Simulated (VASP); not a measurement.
# Ta3N (P1) in VASP: single point with PBE

Aim: the single point of Ta3N with PBE.

Program: VASP 6.6.1. These are calculated values, not measurements. Logs are shortened: lines on timing, memory, paths and dates and some standing lists are left out, and cuts for length are marked.

### 1 The cell of the first run

The typed cell holds 4 atoms: a = 3.022 Å, b = 3.022 Å, c = 7.558 Å, α = 90.00°, β = 90.00°, γ = 120.00°.

### 2 Single point, PBE (atoms moved at random)

Input file INCAR:

```
PREC = Accurate ; ENCUT = 520
EDIFF = 1E-7 ; ISMEAR = 0
SIGMA = 0.15 ; LREAL = False
LASPH = True ; NELM = 80
ALGO = Fast ; ISIF = 2
LWAVE = False ; LCHARG = False
GGA = PE ; NBANDS = 27
```

Input file KPOINTS:

```
Automatic mesh
0
Gamma
  18 18 6
```

Input file POSCAR:

```
Ta3N
1.0
    3.0217748255      0.0000000000      0.0000000000
   -1.5108874128      2.6169337634      0.0000000000
    0.0000000000      0.0000000000      7.5575881873
Ta N
3 1
Direct
   -0.0228233116      0.0167810739      0.5021881531
    0.3037502426      0.6175685295      0.1802513980
    0.6696458780      0.3754670130      0.8153191952
    0.0494271911     -0.0098166164      0.0022412537
```

Potentials or basis: VASP PAW PBE potentials, release 64 (Ta_pv, N).

The run is started by

```
> cat potpaw_PBE.64/Ta_pv/POTCAR potpaw_PBE.64/N/POTCAR > POTCAR
> mpirun -np 1 vasp_std > vasp.out
```

OUTCAR:

```text
PREC = Accurate
   ENCUT = 520
   EDIFF = 1E-7
   ISMEAR = 0
   LREAL = False
   LASPH = True
   NELM = 80
   ISIF = 2
   GGA = PE

 ion  position               nearest neighbor table
   1  0.977  0.017  0.502-   2 2.90   3 2.90   3 2.94   3 2.98   2 3.01   2 3.09
   2  0.304  0.618  0.180-   4 2.13   4 2.13   4 2.37   1 2.90   1 3.01   1 3.09   3 3.19   3 3.23
                             3 3.40
   3  0.670  0.375  0.815-   4 2.15   4 2.16   4 2.45   1 2.90   1 2.94   1 2.98   2 3.19   2 3.23
                             2 3.40
   4  0.049  0.990  0.002-   2 2.13   2 2.13   3 2.15   3 2.16   2 2.37   3 2.45

  LATTYP: Found a hexagonal cell.
 ALAT       =     3.0217748255
 C/A-ratio  =     2.5010428055

  Lattice vectors:

 A1 = (   3.0217748255,   0.0000000000,   0.0000000000)
 A2 = (  -1.5108874128,   2.6169337634,   0.0000000000)
 A3 = (   0.0000000000,   0.0000000000,   7.5575881873)

Analysis of symmetry for initial positions (statically):
=====================================================================
 Subroutine PRICEL returns:
 Original cell was already a primitive cell.

 Routine SETGRP: Setting up the symmetry group for a
 hexagonal supercell.

 Subroutine GETGRP returns: Found  1 space group operations
 (whereof  1 operations were pure point group operations)
 out of a pool of 24 trial point group operations.

The static configuration has the point symmetry C_1 .

Analysis of symmetry for dynamics (positions and initial velocities):
=====================================================================
 Subroutine PRICEL returns:
 Original cell was already a primitive cell.

 Routine SETGRP: Setting up the symmetry group for a
 hexagonal supercell.

 Subroutine GETGRP returns: Found  1 space group operations
 (whereof  1 operations were pure point group operations)
 out of a pool of 24 trial point group operations.

The dynamic configuration has the point symmetry C_1 .

 Subroutine INISYM returns: Found  1 space group operations
 (whereof  1 operations are pure point group operations),
 and found     1 'primitive' translations

----------------------------------------------------------------------------------------

                                     Primitive cell

  volume of cell :      59.7638

  direct lattice vectors                    reciprocal lattice vectors
     3.021774826  0.000000000  0.000000000     0.330931343  0.191063300  0.000000000
    -1.510887413  2.616933763  0.000000000     0.000000000  0.382126599  0.000000000
     0.000000000  0.000000000  7.557588187     0.000000000  0.000000000  0.132317345

  length of vectors
     3.021774826  3.021774826  7.557588187     0.382126599  0.382126599  0.132317345

  position of ions in fractional coordinates (direct lattice)
     0.977176688  0.016781074  0.502188153
     0.303750243  0.617568529  0.180251398
     0.669645878  0.375467013  0.815319195
     0.049427191  0.990183384  0.002241254

  ion indices of the primitive-cell ions
   primitive index   ion index
                 1           1
                 2           2
                 3           3
                 4           4

----------------------------------------------------------------------------------------

 KPOINTS: Automatic mesh

Automatic generation of k-mesh.
 Grid dimensions read from file:
 generate k-points for:   18   18    6

 Generating k-lattice:

  Cartesian coordinates                     Fractional coordinates (reciprocal lattice)
     0.018385075  0.010614628  0.000000000     0.055555556  0.000000000  0.000000000
     0.000000000  0.021229256  0.000000000     0.000000000  0.055555556  0.000000000
     0.000000000  0.000000000  0.022052891     0.000000000  0.000000000  0.166666667

  Length of vectors
     0.021229256  0.021229256  0.022052891

  Shift w.r.t. Gamma in fractional coordinates (k-lattice)
     0.000000000  0.000000000  0.000000000

 Subroutine IBZKPT returns following result:
 ===========================================

 Found    976 irreducible k-points:

 Following reciprocal coordinates:
            Coordinates               Weight
  0.000000  0.000000  0.000000      1.000000
  0.055556 -0.000000  0.000000      2.000000
  0.000000  0.055556  0.000000      2.000000
 -0.055556  0.055556  0.000000      2.000000
  0.111111 -0.000000  0.000000      2.000000
  0.000000  0.111111  0.000000      2.000000
[... 16 lines left out ...]
  0.444444 -0.000000  0.000000      2.000000
  0.000000  0.444444  0.000000      2.000000
 [... further k-points ...]
   k-points           NKPTS =    976   k-points in BZ     NKDIM =    976   number of bands    NBANDS=     27
   number of dos      NEDOS =    301   number of ions     NIONS =      4
   total plane-waves  NPLWV =  32256
   dimension x,y,z NGX =    24 NGY =   24 NGZ =   56
   dimension x,y,z NGXF=    48 NGYF=   48 NGZF=  112
   ions per type =               3   1
   NGX,Y,Z   is equivalent  to a cutoff of  13.20, 13.20, 12.32 a.u.
   NGXF,Y,Z  is equivalent  to a cutoff of  26.41, 26.41, 24.64 a.u.
 SYSTEM =  unknown system
   PREC   = accura    normal or accurate (medium, high low for compatibility)
   ISTART =      0    job   : 0-new  1-cont  2-samecut
   ICHARG =      2    charge: 1-file 2-atom 10-const
   ISPIN  =      1    spin polarized calculation?
   LNONCOLLINEAR =      F non collinear calculations
   LSORBIT =      F    spin-orbit coupling
   LASPH  =      T    aspherical Exc in radial PAW
   ENCUT  =  520.0 eV  38.22 Ry    6.18 a.u.   5.62  5.62 14.05*2*pi/ulx,y,z
   NELM   =     80;   NELMIN=  2; NELMDL= -5     # of ELM steps
   EDIFF  = 0.1E-06   stopping-criterion for ELM
   LREAL  =      F    real-space projection
   EDIFFG = 0.1E-05   stopping-criterion for IOM
   NSW    =      0    number of steps for IOM
   IBRION =     -1    ionic relax: 0-MD 1-quasi-New 2-CG
   NFREE  =      0    steps in history (QN), initial steepest desc. (CG)
   ISIF   =      2    stress and relaxation
   ISYM   =      2    0-nonsym 1-usesym 2-fastsym
   POTIM  = 0.5000    time-step for ionic-motion
   TEBEG  =    0.0;   TEEND  =   0.0 temperature during run
   PSTRESS=    0.0 pullay stress
   NELECT =      38.0000    total number of electrons
   NUPDOWN=      -1.0000    fix difference up-down
   EMIN   =  10.00;   EMAX   =-10.00  energy-range for DOS
   EFERMI =   0.00;   METHOD = LEGACY
   ISMEAR =     0;   SIGMA  =   0.15  broadening in eV -4-tet -1-fermi 0-gaus
   EFERMI_NEDOS =   21; number of points for ismear=-14 and -15
   IALGO  =     68    algorithm
   IMIX   =      4    mixing-type and parameters
     AMIX     =   0.40;   BMIX     =  1.00
     AMIX_MAG =   1.60;   BMIX_MAG =  1.00
  volume/ion in A,a.u.               =      14.94       100.83
  Fermi-wavevector in a.u.,A,eV,Ry     =   1.407743  2.660248 26.963211  1.981740
  Thomas-Fermi vector in A             =   2.529971
   LORBIT       =      0    0 simple, 1 ext, 2 COOP (PROOUT), +10 PAW based schemes
   GGA     = PE    functional components
   LHFCALC =     F    Hartree Fock is set to
   AEXX    =    0.0000 exact exchange contribution
   IVDW    =     0    specifies the selected vdW correction
   LEPSILON=     F    determine dielectric tensor
   LRPA    =     F    only Hartree local field effects (RPA)
 non-spin polarized calculation
 RMM-DIIS sequential band-by-band and
 Gauss-broadening in eV      SIGMA  =   0.15
  energy-cutoff  :      520.00
  volume of cell :       59.76
 maximum number of plane-waves:      1636
   NGX = 11   NGY = 11   NGZ = 29

 number of electron      38.0000000 magnetization

 Free energy of the ion-electron system (eV)
  ---------------------------------------------------
  ext. energy  EPLUGINS =         0.00000000
  ---------------------------------------------------
  free energy    TOTEN  =       -45.34749580 eV

  energy without entropy =      -45.30751331  energy(sigma->0) =      -45.32750455

 E-fermi :   6.5817     XC(G=0): -12.6988

 val. band max:        6.5812189791   @ k =  -0.1111  -0.0556   0.3333
 cond. band min:       6.5819897449   @ k =   0.1111   0.3333   0.0000
 fundamental gap:      0.0007707658
 Fermi energy:         6.5816540585

 k-point     1 :       0.0000    0.0000    0.0000
  band No.  band energies     occupation
      1     -28.4376      2.00000
      2     -28.2776      2.00000
      3     -27.8669      2.00000
      4     -27.8527      2.00000
      5     -27.8234      2.00000
      6     -27.7986      2.00000
[... 19 lines left out ...]
     26       9.2633      0.00000
     27      10.1642      0.00000

 k-point     2 :       0.0556   -0.0000    0.0000
  band No.  band energies     occupation
      1     -28.4330      2.00000
      2     -28.2736      2.00000
      3     -27.8890      2.00000
      4     -27.8597      2.00000
      5     -27.8305      2.00000
      6     -27.8187      2.00000
[... 19 lines left out ...]
     26       9.3208      0.00000
     27      10.2108      0.00000

 k-point     3 :       0.0000    0.0556    0.0000
  band No.  band energies     occupation
      1     -28.4336      2.00000
      2     -28.2722      2.00000
      3     -27.8826      2.00000
      4     -27.8681      2.00000
      5     -27.8399      2.00000
      6     -27.8092      2.00000
[... 19 lines left out ...]
     26       9.3055      0.00000
     27      10.1042      0.00000

 k-point     4 :      -0.0556    0.0556    0.0000
  band No.  band energies     occupation
      1     -28.4331      2.00000
      2     -28.2737      2.00000
      3     -27.8841      2.00000
      4     -27.8649      2.00000
      5     -27.8444      2.00000
      6     -27.8044      2.00000
[... 19 lines left out ...]
     26       9.2951      0.00000
     27      10.1979      0.00000

 k-point     5 :       0.1111   -0.0000    0.0000
  band No.  band energies     occupation
      1     -28.4204      2.00000
      2     -28.2631      2.00000
      3     -27.9525      2.00000
      4     -27.8920      2.00000
      5     -27.8721      2.00000
      6     -27.8408      2.00000
[... 19 lines left out ...]
     26       9.5192      0.00000
     27      10.2525      0.00000

 k-point     6 :       0.0000    0.1111    0.0000
  band No.  band energies     occupation
      1     -28.4228      2.00000
      2     -28.2576      2.00000
      3     -27.9482      2.00000
      4     -27.9066      2.00000
      5     -27.8824      2.00000
      6     -27.8272      2.00000
[... 444 lines left out ...]
      1     -28.5536      2.00000
      2     -28.5099      2.00000
      3     -28.3131      2.00000
      4     -28.0524      2.00000
      5     -28.0303      2.00000
      6     -27.9536      2.00000
[... 19 lines left out ...]
     26      11.1966      0.00000
     27      11.6369      0.00000

 k-point    22 :      -0.3889    0.3889    0.0000
  band No.  band energies     occupation
      1     -28.5415      2.00000
      2     -28.5245      2.00000
      3     -28.2703      2.00000
      4     -28.0974      2.00000
      5     -28.0266      2.00000
      6     -27.9425      2.00000
[... 19 lines left out ...]
     26      11.1446      0.00000
     27      11.3390      0.00000

 k-point    23 :       0.4444   -0.0000    0.0000
  band No.  band energies     occupation
      1     -28.6179      2.00000
      2     -28.5411      2.00000
      3     -28.2850      2.00000
      4     -28.0748      2.00000
      5     -28.0419      2.00000
      6     -27.9730      2.00000
[... 19 lines left out ...]
     26      11.6639      0.00000
     27      11.8276      0.00000

 k-point    24 :       0.0000    0.4444    0.0000
  band No.  band energies     occupation
      1     -28.6116      2.00000
      2     -28.5656      2.00000
      3     -28.3236      2.00000
      4     -28.0488      2.00000
      5     -28.0289      2.00000
      6     -27.9678      2.00000
[... 19 lines left out ...]
     26      11.6050      0.00000
     27      11.9452      0.00000

 [... further k-points ...]
[... 5 lines left out ...]
  --------------------------------------------------------------------------------------
  -------------------------------------------------------------------------------------
  Total       -1.2242332      0.9942184      1.5227533     -0.1158857      0.9048391     -0.0582346
  in kB      -32.8198560     26.6535047     40.8227343     -3.1067209     24.2573785     -1.5611835
  external PRESSURE =      11.5521277 kB  Pullay stress =       0.0000000 kB

 VOLUME and BASIS-vectors are now :
 -----------------------------------------------------------------------------
  energy-cutoff  :      520.00
  volume of cell :       59.76
      direct lattice vectors                 reciprocal lattice vectors
     3.021774826  0.000000000  0.000000000     0.330931343  0.191063300  0.000000000
    -1.510887413  2.616933763  0.000000000     0.000000000  0.382126599  0.000000000
     0.000000000  0.000000000  7.557588187     0.000000000  0.000000000  0.132317345

 POSITION                                       TOTAL-FORCE (eV/Angst)
 -----------------------------------------------------------------------------------
      2.92745      0.04391      3.79533        -0.084815     -0.049244     -0.479634
     -0.01521      1.61614      1.36227         0.826792      0.301953     -0.254440
      1.45623      0.98257      6.16185         0.697859     -0.295844      1.132099
     -1.34670      2.59124      0.01694        -1.439837      0.043135     -0.398025
 -----------------------------------------------------------------------------------
    total drift:                               -0.000047     -0.000058     -0.000275

  FREE ENERGIE OF THE ION-ELECTRON SYSTEM (eV)
  ---------------------------------------------------
  free  energy   TOTEN  =       -45.3474958003 eV

  energy  without entropy=      -45.3075133055  energy(sigma->0) =      -45.32750455
```

Run time: 44 min. Hardware: 1 thread of Oxide Virtual Turin-like, shared host; peak memory 1.2 GiB.

Results:

| Quantity | Value |
| --- | --- |
| Free energy | -45.3475 eV |
| Pressure | 1.2 GPa |
| Largest force | 1.494 eV/Å |
| Band gap on the k mesh | zero (bands 19 and 20 overlap by 0.81 eV) |

Forces in eV/Å, atoms in the order of the input:
```
Ta  -0.085 -0.049 -0.480
Ta   0.827  0.302 -0.254
Ta   0.698 -0.296  1.132
N   -1.440  0.043 -0.398
```

Stress tensor (GPa, compression positive):
```
-3.28 -0.31 -0.16
-0.31  2.67  2.43
-0.16  2.43  4.08
```

Caveat: the cell differs from its parent crystal (atoms moved at random); the stress differs along the axes, from -3 to 4 GPa; spin-orbit coupling is left out, which moves the levels of the heavy elements; forces of over 1 eV/Å act on the atoms, so gaps and moduli don't describe the material at rest.
